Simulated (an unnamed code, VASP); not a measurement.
# Nb2N: VASP beside the unnamed code

```
Nb N
1.0
     3.05300    0.00000    0.00000
    -1.52650    2.64398    0.00000
     0.00000    0.00000   30.00000
Nb N
2 1
Cartesian
  0.0000 1.7627 16.1320
  1.5265 0.8813 13.8680
  0.0000 0.0000 15.0000
```

Alike in both runs: task single point; functional PBE; dispersion D3(BJ); k mesh 15 × 15 × 1; occupations gaussian, width 0.1 eV; no spin polarisation.

```csv
,VASP,unnamed code
version,VASP 6.6.1,unnamed code
potentials or method,"VASP PAW PBE potentials, release 64 (Nb_sv, N), cutoff 520 eV","scalar-relativistic, plane waves, PAW"
valence electrons in the cell,31,31
```

|  | VASP | unnamed code | unnamed code less VASP |
| --- | --- | --- | --- |
| gap on the k mesh at the Fermi level (eV) | none | none | - |
| rms of the force components (eV/Å) | 0.307 | 0.317 | +0.0099 |
| work function, face that differs most (eV) | 4.69 | 4.69 | -0.004 |

Atom by atom the forces differ by 0.010 eV/Å (rms over components). A gap of «none» marks a metal or a gap that the smearing closes.

Cost of the runs:

- unnamed code: 7.2 s of wall time on 1 thread of an Arm Neoverse V2, started by `dft run input.yaml --threads 1 --pin off --max-ram 3072MiB --backend cpu --events-out ev --progress --plain --runs-dir out`.

Each time is that of a single run on a host shared with other jobs, which can slow it. A run may also have computed things that aren't shown. The unnamed code was a development build. These times show the scale of the cost.
